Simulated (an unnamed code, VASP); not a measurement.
## Two plane-wave programs on Ta2SiI2

```
Ta Si I
1.0
     3.85007    0.00000    0.00000
     0.00000    3.85007    0.00000
     0.00000    0.00000    8.82061
Ta Si I
2 1 2
Direct
  0.00000 0.50000 0.50000
  0.50000 0.00000 0.50000
  0.00000 0.00000 0.00000
  0.50000 0.50000 0.24362
  0.50000 0.50000 0.75638
```

Change from the starting cell: species swapped into the CeMg2Si2 type (P4/mmm, No. 123).

Alike in both runs: functional PBE; k mesh 4 × 4 × 4; occupations gaussian, width 0.1 eV; no spin polarisation.

The unnamed code relaxed the structure, and its values are those at the end. VASP's run is a single point on that final structure, the one shown.

|  | VASP | unnamed code |
| --- | --- | --- |
| version | VASP 6.6.1 | unnamed code |
| potentials or method | VASP PAW PBE potentials, release 64 (Ta_pv, Si, I) | scalar-relativistic, plane waves, PAW |
| plane-wave cutoff (eV) | 520 | 420 |
| valence electrons in the cell | 40 | 64 |

```tsv
	VASP	unnamed code	unnamed code less VASP
gap on the k mesh at the Fermi level (eV)	none	none	-
pressure (GPa)	-0.2	-0.3	-0.01
rms of the force components (eV/Å)	0.008	0.007	-0.0015
```

A gap of «none» marks a metal or a gap that the smearing closes. VASP's potentials hold 40 valence electrons a cell and the unnamed code's 64, so a difference there can come from the potentials and not from the codes.

The k mesh is coarse, so the values compare programs but aren't converged. Neither program's run includes spin-orbit coupling.

Cost of the runs:

|  | unnamed code | VASP |
| --- | --- | --- |
| wall time | 98 s | not given |
| run on | 1 thread | 1 core |
| processor | Arm Neoverse V2 | virtual AMD Turin |
| launch command | `dft run input.yaml --threads 1 --pin off --max-ram 2560MiB --backend cpu --events-out ev --progress --plain --runs-dir out` | `mpirun -np 1 vasp_std > vasp.out` |

Each run was timed once on a shared host, so it is rough. The unnamed code's time covers its whole relaxation, of 16 steps. The unnamed code was a development build.
